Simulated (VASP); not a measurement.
# SrO (Fm-3m) in VASP: vibrations by perturbation theory with LDA

Aim: the vibrations by perturbation theory of SrO with LDA.

Everything below comes from runs of VASP 6.6.1. Logs are shortened: lines on timing, memory, paths and dates and some standing lists are left out, and cuts for length are marked.

## Step 1: The cell of the first run

Symmetry: Fm-3m, No. 225, cubic system. Conventional cell: a = 5.064 Å, b = 5.064 Å, c = 5.064 Å, α = 90.00°, β = 90.00°, γ = 90.00°. Sr (site symmetry m-3m) has 6 O at 2.53 Å within 3.3 Å. Within 3.3 Å of O (site symmetry m-3m) lie 6 Sr at 2.53 Å.

## Step 2: Vibrations by perturbation theory, LDA

INCAR

```
SYSTEM = SrO
ALGO     = Normal         ! electronic algorithm
EDIFF    = 1E-8           ! SCF threshold, eV
ENCUT    = 600            ! plane-wave cutoff, eV
GGA_COMPAT= .FALSE.      
IBRION   = 8              ! ionic algorithm
ISIF     = 2              ! what is computed and relaxed
ISMEAR   = 0              ! smearing method
LASPH    = .TRUE.         ! aspherical terms in the spheres
LCHARG   = .FALSE.        ! write CHGCAR
LREAL    = .FALSE.        ! projectors in reciprocal space
LWAVE    = .FALSE.        ! write WAVECAR
NELM     = 120            ! most SCF steps
NSW      = 1              ! ionic steps
PREC     = Accurate       ! precision mode
SIGMA    = 0.01           ! smearing width, eV
```

KPOINTS

```
k-points
0
G
  8 8 8
  0 0 0
```

POSCAR

```
SrO
1.0
    0.0000000000      2.5322088399      2.5322088399
    2.5322088399      0.0000000000      2.5322088399
    2.5322088399      2.5322088399      0.0000000000
Sr O
1 1
Direct
    0.0000000000      0.0000000000      0.0000000000
    0.5000000000      0.5000000000      0.5000000000
```

Potentials or basis: VASP PAW LDA potentials, release 64 (Sr_sv, O).

Command:

```bash
$ cat potpaw_LDA.64/Sr_sv/POTCAR potpaw_LDA.64/O/POTCAR > POTCAR
$ mpirun -np 1 vasp_std > vasp.out
```

OUTCAR:

```text
SYSTEM = SrO
   EDIFF = 1E-8
   ENCUT = 600
   IBRION = 8
   ISIF = 2
   ISMEAR = 0
   LASPH = .TRUE.
   LREAL = .FALSE.
   NELM = 120
   NSW = 1
   PREC = Accurate

 ion  position               nearest neighbor table
   1  0.000  0.000  0.000-   2 2.53   2 2.53   2 2.53   2 2.53   2 2.53   2 2.53
   2  0.500  0.500  0.500-   1 2.53   1 2.53   1 2.53   1 2.53   1 2.53   1 2.53

  LATTYP: Found a face centered cubic cell.
 ALAT       =     5.0644176798

  Lattice vectors:

 A1 = (   0.0000000000,   2.5322088399,   2.5322088399)
 A2 = (   2.5322088399,   0.0000000000,   2.5322088399)
 A3 = (   2.5322088399,   2.5322088399,   0.0000000000)

Analysis of symmetry for initial positions (statically):
=====================================================================
 Subroutine PRICEL returns:
 Original cell was already a primitive cell.

 Routine SETGRP: Setting up the symmetry group for a
 face centered cubic supercell.

 Subroutine GETGRP returns: Found 48 space group operations
 (whereof 48 operations were pure point group operations)
 out of a pool of 48 trial point group operations.

The static configuration has the point symmetry O_h .

Analysis of symmetry for dynamics (positions and initial velocities):
=====================================================================
 Subroutine PRICEL returns:
 Original cell was already a primitive cell.

 Routine SETGRP: Setting up the symmetry group for a
 face centered cubic supercell.

 Subroutine GETGRP returns: Found 48 space group operations
 (whereof 48 operations were pure point group operations)
 out of a pool of 48 trial point group operations.

The dynamic configuration has the point symmetry O_h .

 Subroutine INISYM returns: Found 48 space group operations
 (whereof 48 operations are pure point group operations),
 and found     1 'primitive' translations

----------------------------------------------------------------------------------------

[... 521 lines left out ...]

 VOLUME and BASIS-vectors are now :
 -----------------------------------------------------------------------------
  energy-cutoff  :      600.00
  volume of cell :       32.47
      direct lattice vectors                 reciprocal lattice vectors
     0.000000000  2.532208840  2.532208840    -0.197456068  0.197456068  0.197456068
     2.532208840  0.000000000  2.532208840     0.197456068 -0.197456068  0.197456068
     2.532208840  2.532208840  0.000000000     0.197456068  0.197456068 -0.197456068

 POSITION                                       TOTAL-FORCE (eV/Angst)
 -----------------------------------------------------------------------------------
      0.00000      0.00000      0.00000        -0.000000      0.000000      0.000000
      2.53221      2.53221      2.53221         0.000000      0.000000     -0.000000
 -----------------------------------------------------------------------------------
    total drift:                                0.000000      0.000000      0.000000

  FREE ENERGIE OF THE ION-ELECTRON SYSTEM (eV)
  ---------------------------------------------------
  free  energy   TOTEN  =       -13.3887663422 eV

  energy  without entropy=      -13.3887663422  energy(sigma->0) =      -13.38876634

[... ionic steps 2 to 3 ...]

--------------------------------------- Ionic step        4  -------------------------------------------

------------------------ aborting loop because EDIFF is reached ----------------------------------------

[... ionic steps 5 to 6 ...]

--------------------------------------- Ionic step        7  -------------------------------------------

 Free energy of the ion-electron system (eV)
  ---------------------------------------------------
  ---------------------------------------------------
  free energy    TOTEN  =        -0.35911125 eV

  energy without entropy =       -0.35911125

------------------------ aborting loop because EDIFF is reached ----------------------------------------

 INTERNAL STRAIN TENSOR  FOR ION    2  DIRECTION 1   (eV/Angst):
 -----------------------------------------------------------------------------
     0.00143 -0.00000  0.00000
     0.00000 -0.00444  0.00000
     0.00000  0.00000 -0.00444

 INTERNAL STRAIN TENSOR FOR ION    2 for displacements in x,y,z  (eV/Angst):
          X           Y           Z          XY          YZ          ZX
  --------------------------------------------------------------------------------
  x     0.00000     0.00000     0.00000     0.00000     0.00000     0.00000
  y     0.00000     0.00000     0.00000     0.00000     0.00000     0.00000
  z     0.00000     0.00000     0.00000     0.00000     0.00000     0.00000

 SECOND DERIVATIVES (NOT SYMMETRIZED)
 ------------------------------------
               1X          1Y          1Z          2X          2Y          2Z
  1X    -2.497251    0.000000    0.000000    2.497251    0.000000    0.000000
  1Y     0.000000   -2.497251    0.000000    0.000000    2.497251    0.000000
  1Z     0.000000    0.000000   -2.497251    0.000000    0.000000    2.497251
  2X     2.493194    0.000000    0.000000   -2.493194    0.000000    0.000000
  2Y     0.000000    2.493194    0.000000    0.000000   -2.493194    0.000000
  2Z     0.000000    0.000000    2.493194    0.000000    0.000000   -2.493194

 Eigenvectors and eigenvalues of the dynamical matrix
 ----------------------------------------------------

   1 f  =    6.711870 THz    42.171924 2PiTHz  223.883892 cm-1    27.758052 meV
             X         Y         Z           dx          dy          dz
      0.000000  0.000000  0.000000     0.000000    0.393221    0.000000
      2.532209  2.532209  2.532209     0.000000   -0.919444    0.000000
[... 21 lines left out ...]
   6 f/i=    0.001973 THz     0.012395 2PiTHz    0.065804 cm-1     0.008159 meV
             X         Y         Z           dx          dy          dz
      0.000000  0.000000  0.000000     0.000000   -0.919444    0.000000
      2.532209  2.532209  2.532209     0.000000   -0.393221    0.000000

--------------------------------------------------------------------------------------------------------

 ELASTIC MODULI CONTR FROM IONIC RELAXATION (kBar)
 Direction    XX          YY          ZZ          XY          YZ          ZX
 --------------------------------------------------------------------------------
 XX           0.0000      0.0000      0.0000      0.0000      0.0000      0.0000
 YY           0.0000      0.0000      0.0000      0.0000      0.0000      0.0000
 ZZ           0.0000      0.0000      0.0000      0.0000      0.0000      0.0000
 XY           0.0000      0.0000      0.0000      0.0000      0.0000      0.0000
 YZ           0.0000      0.0000      0.0000      0.0000      0.0000      0.0000
 ZX           0.0000      0.0000      0.0000      0.0000      0.0000      0.0000
 --------------------------------------------------------------------------------
```

stdout:

```text
POSCAR found type information on POSCAR SrO
 POSCAR found :  2 types and       2 ions
 scaLAPACK will be used
 LDA part: xc-table for (Slater(with rela. corr.)+CA(PZ))
 , standard interpolation
 POSCAR, INCAR and KPOINTS ok, starting setup
 FFT: planning ... GRIDC
 FFT: planning ... GRID_SOFT
 FFT: planning ... GRID
 WAVECAR not read
 entering main loop
 Linear response reoptimize wavefunctions to high precision
 Linear response DOF=           2
 Linear response progress:
 first order change of Fermi-energy  -0.97821E-02
 force on displaced ion       1 direction 1 :  -2.497   0.000   0.000
 Linear response progress:
 first order change of Fermi-energy  -0.52265E-02
 force on displaced ion       2 direction 1 :  -2.493   0.000   0.000
 Linear response finished
```

It took 2.4 min on 1 thread of Intel Xeon 8481C, shared host; peak memory 0.22 GiB.

What came out:

```yaml
Highest_phonon_frequency_at_Γ_LO-TO_splitting_left_out: 224 cm⁻¹
```

Phonon frequencies in cm⁻¹ (negative: imaginary):
| q point | frequencies |
| --- | --- |
| (0.000, 0.000, 0.000) | 0 0 0 224 224 224 |
